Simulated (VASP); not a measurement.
# BeZnSe (Fmm2) in VASP: single point with PBE

Aim: the single point of BeZnSe with PBE.

Everything below comes from runs of VASP 6.6.1. Logs are shortened: lines on timing, memory, paths and dates and some standing lists are left out, and cuts for length are marked.

## 1. The cell of the first run

Symmetry: Fmm2, No. 42, orthorhombic system. The conventional cell has a = 6.711 Å, b = 7.033 Å, c = 6.492 Å, α = 90.00°, β = 90.00°, γ = 90.00°. Within 2.6 Å of Be (site symmetry mm2) lie 1 Se at 1.99 Å and 1 Zn at 2.10 Å. Within 2.8 Å of Zn (site symmetry mm2) lie 1 Be at 2.10 Å and 1 Se at 2.40 Å. Within 2.6 Å of Se (site symmetry mm2) lie 1 Be at 1.99 Å and 1 Zn at 2.40 Å.

The cell was generated, and may not be a known phase.

## 2. Single point, PBE

Contents of INCAR:

```
SYSTEM = BeZnSe
ALGO = Normal
EDIFF = 1E-6
ENCUT = 600
GGA = PE
GGA_COMPAT = .False.
ISIF = 2
ISMEAR = 0
LASPH = .True.
LCHARG = .False.
LREAL = .False.
LWAVE = .False.
NBANDS = 17
NELM = 120
PREC = Accurate
SIGMA = 0.2
```

Contents of KPOINTS:

```
k-points
0
Gamma
  6 6 6
  0 0 0
```

Contents of POSCAR:

```
BeZnSe
1.0
    0.0000000000      3.5166632009      3.2461744314
    3.3555508568      0.0000000000      3.2461744314
    3.3555508568      3.5166632009      0.0000000000
Be Zn Se
1 1 1
Direct
    0.1017066419      0.1017066419      0.8982933581
    0.7777882402      0.7777882402      0.2222117598
    0.4082696579      0.4082696579      0.5917303421
```

Potentials or basis: VASP PAW PBE potentials, release 64 (Be, Zn, Se).

On the command line:

```bash
$ cat potpaw_PBE.64/Be/POTCAR potpaw_PBE.64/Zn/POTCAR potpaw_PBE.64/Se/POTCAR > POTCAR
$ mpirun -np 1 vasp_std > vasp.out
```

OUTCAR:

```text
SYSTEM = BeZnSe
   EDIFF = 1E-6
   ENCUT = 600
   GGA = PE
   ISIF = 2
   ISMEAR = 0
   LASPH = .True.
   LREAL = .False.
   NELM = 120
   PREC = Accurate

 ion  position               nearest neighbor table
   1  0.102  0.102  0.898-   3 1.99   2 2.10
   2  0.778  0.778  0.222-   1 2.10   3 2.40
   3  0.408  0.408  0.592-   1 1.99   2 2.40

  LATTYP: Found a face centered orthorhombic cell.
 ALAT       =     6.4923488628
 B/A-ratio  =     1.0336939458
 C/A-ratio  =     1.0833253959

  Lattice vectors:

 A1 = (   3.3555508568,   3.5166632009,   0.0000000000)
 A2 = (   0.0000000000,   3.5166632009,   3.2461744314)
 A3 = (   3.3555508568,   0.0000000000,   3.2461744314)

Analysis of symmetry for initial positions (statically):
=====================================================================
 Subroutine PRICEL returns:
 Original cell was already a primitive cell.

 Routine SETGRP: Setting up the symmetry group for a
 face centered orthorhombic supercell.

 Subroutine GETGRP returns: Found  4 space group operations
 (whereof  4 operations were pure point group operations)
 out of a pool of  8 trial point group operations.

The static configuration has the point symmetry C_2v.

Analysis of symmetry for dynamics (positions and initial velocities):
=====================================================================
 Subroutine PRICEL returns:
 Original cell was already a primitive cell.

 Routine SETGRP: Setting up the symmetry group for a
 face centered orthorhombic supercell.

 Subroutine GETGRP returns: Found  4 space group operations
 (whereof  4 operations were pure point group operations)
 out of a pool of  8 trial point group operations.

The dynamic configuration has the point symmetry C_2v.

 Subroutine INISYM returns: Found  4 space group operations
 (whereof  4 operations are pure point group operations),
 and found     1 'primitive' translations

----------------------------------------------------------------------------------------

                                     Primitive cell

  volume of cell :      76.6119

  direct lattice vectors                    reciprocal lattice vectors
     0.000000000  3.516663201  3.246174431    -0.149006831  0.142180235  0.154027459
     3.355550857  0.000000000  3.246174431     0.149006831 -0.142180235  0.154027459
     3.355550857  3.516663201  0.000000000     0.149006831  0.142180235 -0.154027459

  length of vectors
     4.785871760  4.668765361  4.860724393     0.257182257  0.257182257  0.257182257

  position of ions in fractional coordinates (direct lattice)
     0.101706642  0.101706642  0.898293358
     0.777788240  0.777788240  0.222211760
     0.408269658  0.408269658  0.591730342

  ion indices of the primitive-cell ions
   primitive index   ion index
                 1           1
                 2           2
                 3           3

----------------------------------------------------------------------------------------

 KPOINTS: k-points

Automatic generation of k-mesh.
 Grid dimensions read from file:
 generate k-points for:    6    6    6

 Generating k-lattice:

  Cartesian coordinates                     Fractional coordinates (reciprocal lattice)
    -0.024834472  0.023696706  0.025671243     0.166666667  0.000000000  0.000000000
     0.024834472 -0.023696706  0.025671243    -0.000000000  0.166666667 -0.000000000
     0.024834472  0.023696706 -0.025671243     0.000000000  0.000000000  0.166666667

  Length of vectors
     0.042863709  0.042863709  0.042863709

  Shift w.r.t. Gamma in fractional coordinates (k-lattice)
     0.000000000  0.000000000  0.000000000

 Subroutine IBZKPT returns following result:
 ===========================================

 Found     46 irreducible k-points:

 Following reciprocal coordinates:
            Coordinates               Weight
  0.000000  0.000000  0.000000      1.000000
  0.166667  0.000000  0.000000      8.000000
  0.333333  0.000000  0.000000      8.000000
  0.500000  0.000000  0.000000      4.000000
  0.166667  0.166667  0.000000      2.000000
  0.333333  0.166667  0.000000      8.000000
[... 16 lines left out ...]
 -0.166667  0.166667  0.166667      8.000000
  0.500000  0.333333  0.166667      4.000000
 [... further k-points ...]
   k-points           NKPTS =     46   k-points in BZ     NKDIM =     46   number of bands    NBANDS=     17
   number of dos      NEDOS =    301   number of ions     NIONS =      3
   total plane-waves  NPLWV =  64000
   dimension x,y,z NGX =    40 NGY =   40 NGZ =   40
   dimension x,y,z NGXF=    80 NGYF=   80 NGZF=   80
   ions per type =               1   1   1
   NGX,Y,Z   is equivalent  to a cutoff of  13.89, 14.24, 13.68 a.u.
   NGXF,Y,Z  is equivalent  to a cutoff of  27.79, 28.49, 27.36 a.u.
 SYSTEM =  BeZnSe
   PREC   = accura    normal or accurate (medium, high low for compatibility)
   ISTART =      0    job   : 0-new  1-cont  2-samecut
   ICHARG =      2    charge: 1-file 2-atom 10-const
   ISPIN  =      1    spin polarized calculation?
   LNONCOLLINEAR =      F non collinear calculations
   LSORBIT =      F    spin-orbit coupling
   LASPH  =      T    aspherical Exc in radial PAW
   ENCUT  =  600.0 eV  44.10 Ry    6.64 a.u.   9.56  9.32  9.71*2*pi/ulx,y,z
   NELM   =    120;   NELMIN=  2; NELMDL= -5     # of ELM steps
   EDIFF  = 0.1E-05   stopping-criterion for ELM
   LREAL  =      F    real-space projection
   EDIFFG = 0.1E-04   stopping-criterion for IOM
   NSW    =      0    number of steps for IOM
   IBRION =     -1    ionic relax: 0-MD 1-quasi-New 2-CG
   NFREE  =      0    steps in history (QN), initial steepest desc. (CG)
   ISIF   =      2    stress and relaxation
   ISYM   =      2    0-nonsym 1-usesym 2-fastsym
   POTIM  = 0.5000    time-step for ionic-motion
   TEBEG  =    0.0;   TEEND  =   0.0 temperature during run
   PSTRESS=    0.0 pullay stress
   NELECT =      20.0000    total number of electrons
   NUPDOWN=      -1.0000    fix difference up-down
   EMIN   =  10.00;   EMAX   =-10.00  energy-range for DOS
   EFERMI =   0.00;   METHOD = LEGACY
   ISMEAR =     0;   SIGMA  =   0.20  broadening in eV -4-tet -1-fermi 0-gaus
   EFERMI_NEDOS =   21; number of points for ismear=-14 and -15
   IALGO  =     38    algorithm
   IMIX   =      4    mixing-type and parameters
     AMIX     =   0.40;   BMIX     =  1.00
     AMIX_MAG =   1.60;   BMIX_MAG =  1.00
  volume/ion in A,a.u.               =      25.54       172.33
  Fermi-wavevector in a.u.,A,eV,Ry     =   1.046291  1.977204 14.894649  1.094726
  Thomas-Fermi vector in A             =   2.181123
   LORBIT       =      0    0 simple, 1 ext, 2 COOP (PROOUT), +10 PAW based schemes
   GGA     = PE    functional components
   LHFCALC =     F    Hartree Fock is set to
   AEXX    =    0.0000 exact exchange contribution
   IVDW    =     0    specifies the selected vdW correction
   LEPSILON=     F    determine dielectric tensor
   LRPA    =     F    only Hartree local field effects (RPA)
 non-spin polarized calculation
 Gauss-broadening in eV      SIGMA  =   0.20
  energy-cutoff  :      600.00
  volume of cell :       76.61
 maximum number of plane-waves:      2590
 NGX is ok and might be reduce to    40
   NGX = 19   NGY = 19   NGZ = 19

 number of electron      19.9999998 magnetization

 Free energy of the ion-electron system (eV)
  ---------------------------------------------------
  ext. energy  EPLUGINS =         0.00000000
  ---------------------------------------------------
  free energy    TOTEN  =        -7.41465862 eV

  energy without entropy =       -7.41460863  energy(sigma->0) =       -7.41463362

 E-fermi :   0.9635     XC(G=0):  -8.1015

 val. band max:        0.5422608766   @ k =   0.5000   0.0000   0.0000
 cond. band min:       1.3844278057   @ k =   0.5000   0.0000   0.0000
 fundamental gap:      0.8421669291
 Fermi energy:         0.9635456868

 k-point     1 :       0.0000    0.0000    0.0000
  band No.  band energies     occupation
      1     -12.1518      2.00000
      2      -6.3351      2.00000
      3      -6.0354      2.00000
      4      -6.0264      2.00000
      5      -5.9231      2.00000
      6      -5.9160      2.00000
[... 9 lines left out ...]
     16       7.6083      0.00000
     17       8.0861      0.00000

 k-point     2 :       0.1667    0.0000    0.0000
  band No.  band energies     occupation
      1     -12.1025      2.00000
      2      -6.3439      2.00000
      3      -6.0314      2.00000
      4      -6.0240      2.00000
      5      -5.9247      2.00000
      6      -5.9155      2.00000
[... 9 lines left out ...]
     16       7.9393      0.00000
     17       8.7016      0.00000

 k-point     3 :       0.3333    0.0000    0.0000
  band No.  band energies     occupation
      1     -11.9997      2.00000
      2      -6.3630      2.00000
      3      -6.0281      2.00000
      4      -6.0198      2.00000
      5      -5.9245      2.00000
      6      -5.9143      2.00000
[... 9 lines left out ...]
     16       8.5687      0.00000
     17      10.2592      0.00000

 k-point     4 :       0.5000    0.0000    0.0000
  band No.  band energies     occupation
      1     -11.9459      2.00000
      2      -6.3736      2.00000
      3      -6.0286      2.00000
      4      -6.0189      2.00000
      5      -5.9224      2.00000
      6      -5.9136      2.00000
[... 9 lines left out ...]
     16       9.5171      0.00000
     17      10.3707      0.00000

 k-point     5 :       0.1667    0.1667    0.0000
  band No.  band energies     occupation
      1     -12.0754      2.00000
      2      -6.3757      2.00000
      3      -6.0251      2.00000
      4      -6.0208      2.00000
      5      -5.9196      2.00000
      6      -5.9194      2.00000
[... 9 lines left out ...]
     16       6.8390      0.00000
     17       8.0829      0.00000

 k-point     6 :       0.3333    0.1667    0.0000
  band No.  band energies     occupation
      1     -11.9849      2.00000
      2      -6.3842      2.00000
      3      -6.0156      2.00000
      4      -6.0134      2.00000
      5      -5.9207      2.00000
      6      -5.9176      2.00000
[... 9 lines left out ...]
     16       7.7468      0.00000
     17       9.3428      0.00000

 k-point     7 :       0.5000    0.1667    0.0000
  band No.  band energies     occupation
      1     -11.9198      2.00000
      2      -6.3544      2.00000
      3      -6.0153      2.00000
      4      -6.0076      2.00000
      5      -5.9207      2.00000
      6      -5.9180      2.00000
[... 9 lines left out ...]
     16       7.8194      0.00000
     17      10.0829      0.00000

 k-point     8 :      -0.3333    0.1667   -0.0000
  band No.  band energies     occupation
      1     -11.9496      2.00000
      2      -6.3189      2.00000
      3      -6.0201      2.00000
      4      -6.0078      2.00000
      5      -5.9297      2.00000
      6      -5.9150      2.00000
[... 9 lines left out ...]
     16       9.0814      0.00000
     17       9.6985      0.00000
[... 203 lines left out ...]
      1     -12.0865      2.00000
      2      -6.3244      2.00000
      3      -6.0318      2.00000
      4      -6.0204      2.00000
      5      -5.9291      2.00000
      6      -5.9135      2.00000
[... 9 lines left out ...]
     16       8.0204      0.00000
     17       8.3286      0.00000

 k-point    20 :       0.3333    0.1667    0.1667
  band No.  band energies     occupation
      1     -12.0362      2.00000
      2      -6.3695      2.00000
      3      -6.0291      2.00000
      4      -6.0191      2.00000
      5      -5.9200      2.00000
      6      -5.9154      2.00000
[... 9 lines left out ...]
     16       7.6592      0.00000
     17       9.1972      0.00000

 k-point    21 :       0.5000    0.1667    0.1667
  band No.  band energies     occupation
      1     -11.9500      2.00000
      2      -6.3759      2.00000
      3      -6.0236      2.00000
      4      -6.0177      2.00000
      5      -5.9158      2.00000
      6      -5.9131      2.00000
[... 9 lines left out ...]
     16       8.3275      0.00000
     17      10.1520      0.00000

 k-point    22 :      -0.3333    0.1667    0.1667
  band No.  band energies     occupation
      1     -11.9326      2.00000
      2      -6.3539      2.00000
      3      -6.0296      2.00000
      4      -6.0097      2.00000
      5      -5.9188      2.00000
      6      -5.9114      2.00000
[... 9 lines left out ...]
     16       9.6296      0.00000
     17      10.5714      0.00000

 k-point    23 :      -0.1667    0.1667    0.1667
  band No.  band energies     occupation
      1     -12.0028      2.00000
      2      -6.3283      2.00000
      3      -6.0334      2.00000
      4      -6.0090      2.00000
      5      -5.9279      2.00000
      6      -5.9115      2.00000
[... 9 lines left out ...]
     16       9.0531      0.00000
     17       9.4146      0.00000

 k-point    24 :       0.5000    0.3333    0.1667
  band No.  band energies     occupation
      1     -11.9118      2.00000
      2      -6.3569      2.00000
      3      -6.0122      2.00000
      4      -5.9959      2.00000
      5      -5.9211      2.00000
      6      -5.9137      2.00000
[... 9 lines left out ...]
     16       8.9483      0.00000
     17       9.2940      0.00000

 [... further k-points ...]

------------------------ aborting loop because EDIFF is reached ----------------------------------------

  FORCE on cell =-STRESS in cart. coord.  units (eV):
  Direction    XX          YY          ZZ          XY          YZ          ZX
  --------------------------------------------------------------------------------------
  -------------------------------------------------------------------------------------
  Total        0.2919610     -0.0162349      0.3170462      0.0000000      0.0000000      0.0000000
  in kB        6.1057490     -0.3395187      6.6303539      0.0000000      0.0000000      0.0000000
  external PRESSURE =       4.1321947 kB  Pullay stress =       0.0000000 kB

 VOLUME and BASIS-vectors are now :
 -----------------------------------------------------------------------------
  energy-cutoff  :      600.00
  volume of cell :       76.61
      direct lattice vectors                 reciprocal lattice vectors
     0.000000000  3.516663201  3.246174431    -0.149006831  0.142180235  0.154027459
     3.355550857  0.000000000  3.246174431     0.149006831 -0.142180235  0.154027459
     3.355550857  3.516663201  0.000000000     0.149006831  0.142180235 -0.154027459

 POSITION                                       TOTAL-FORCE (eV/Angst)
 -----------------------------------------------------------------------------------
      3.35555      3.51666      0.66032         0.000000      0.000000      0.002313
      3.35555      3.51666      5.04967         0.000000      0.000000     -0.001257
      3.35555      3.51666      2.65063         0.000000      0.000000     -0.001055
 -----------------------------------------------------------------------------------
    total drift:                                0.000003      0.000003      0.000545

  FREE ENERGIE OF THE ION-ELECTRON SYSTEM (eV)
  ---------------------------------------------------
  free  energy   TOTEN  =        -7.4146586157 eV

  energy  without entropy=       -7.4146086333  energy(sigma->0) =       -7.41463362
```

Wall time 45 s (1 thread of Intel Xeon 8481C, shared host); peak memory 0.29 GiB.

Results:

```yaml
Free_energy: -7.4147 eV
Pressure: 0.4 GPa
Band_gap_on_the_k_mesh: 0.84 eV
```

Forces on the atoms (eV/Å):
```
Be   0.000  0.000  0.002
Zn   0.000  0.000 -0.001
Se   0.000  0.000 -0.001
```

Levels at points of the mesh, in eV from the valence-band top:
```
           k point  band 6  band 7  band 8  band 9  band 10  band 11  band 12  band 13  band 14  band 15
(0.00, 0.00, 0.00)   -6.46   -3.73   -2.83   -1.00    -1.00     3.09     3.36     4.42     4.69     4.97
(0.50, 0.00, 0.00)   -6.46   -4.93   -2.54   -1.38     0.00     0.84     2.38     3.16     6.08     7.14
(0.50, 0.50, 0.00)   -6.45   -5.10   -2.48   -2.45    -2.19     4.38     4.52     4.60     5.00     7.25
(0.50, 0.00, 0.50)   -6.44   -4.16   -3.21   -2.57    -1.37     1.99     4.56     4.77     4.81     7.20
(0.00, 0.50, 0.50)   -6.45   -4.36   -3.30   -2.56    -1.36     2.04     4.42     4.86     4.87     7.36
```

A k mesh can miss the band edges.
